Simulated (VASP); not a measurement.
A run of VASP 6.6.1 is set up as follows.

INCAR

```
  PREC = Accurate
  ENCUT = 520
  EDIFF = 1E-6
  ISMEAR = 1
  SIGMA = 0.1
  LREAL = False
  LASPH = True
  NELM = 120
  ALGO = Normal
  ISIF = 2
  LWAVE = False
  LCHARG = True
  LDIPOL = True
  IDIPOL = 3
  DIPOL = 0.5 0.5 0.565
  GGA = CA
  LELF = True
  LVHAR = True
  LVACPOTAV = True
  NBANDS = 44
  GGA_COMPAT = False
  NELMDL = -8
```

File KPOINTS:

```
regular mesh
0
Gamma
  9 9 1
```

Contents of POSCAR:

```
Al9C8
1.0
    4.8889137392      0.0000000000      0.0000000000
   -2.4444568696      4.2339234951      0.0000000000
    0.0000000000      0.0000000000     21.2998223032
Al C
9 8
Direct
   -0.0000003333     -0.0000003333      0.3286412394
    0.3333333333      0.6666670000      0.3286412394
    0.6666670000      0.3333333333      0.3286412394
    0.3333333333      0.9995853944      0.4367937899
    0.6670812723      0.6670812723      0.4367937899
   -0.0004146056      0.3333333333      0.4367937899
    0.6666666667      1.0000000000      0.5452107182
    0.0000000000      0.6666666667      0.5452107182
    0.3333333333      0.3333333333      0.5449466910
    0.4999691636      0.6665913203      0.7088489872
    0.4999554900      0.1666975031      0.7088489872
    1.0000000000      0.6666666667      0.7087158040
    1.0000753463      0.1667111766      0.7088489872
    0.6665913203      0.4999691636      0.7088489872
    0.6666666667      1.0000000000      0.7087158040
    0.1666975031      0.4999554900      0.7088489872
    0.1667111766      1.0000753463      0.7088489872
```

Potentials or basis: VASP PAW LDA potentials, release 64 (Al, C).

The run is started by

```bash
$ cat potpaw_LDA.64/Al/POTCAR potpaw_LDA.64/C/POTCAR > POTCAR
$ mpirun -np 1 vasp_std > vasp.out
```

(1) What does it give for the band gap on the k mesh?

(2) Estimate the largest force.

Results:

(1) zero (an odd number of electrons rules out a gap without spin polarisation).

(2) 0.007 eV/Å.

Caveat: an odd number of electrons without spin polarisation forces a metal; a magnetic or distorted state may lie lower.

Time and hardware: the LDA single point behind this (17 atoms in its input) needed 15 min of wall time on one MPI rank of Intel Xeon 8259CL. The host was shared with other jobs, which can slow a run.
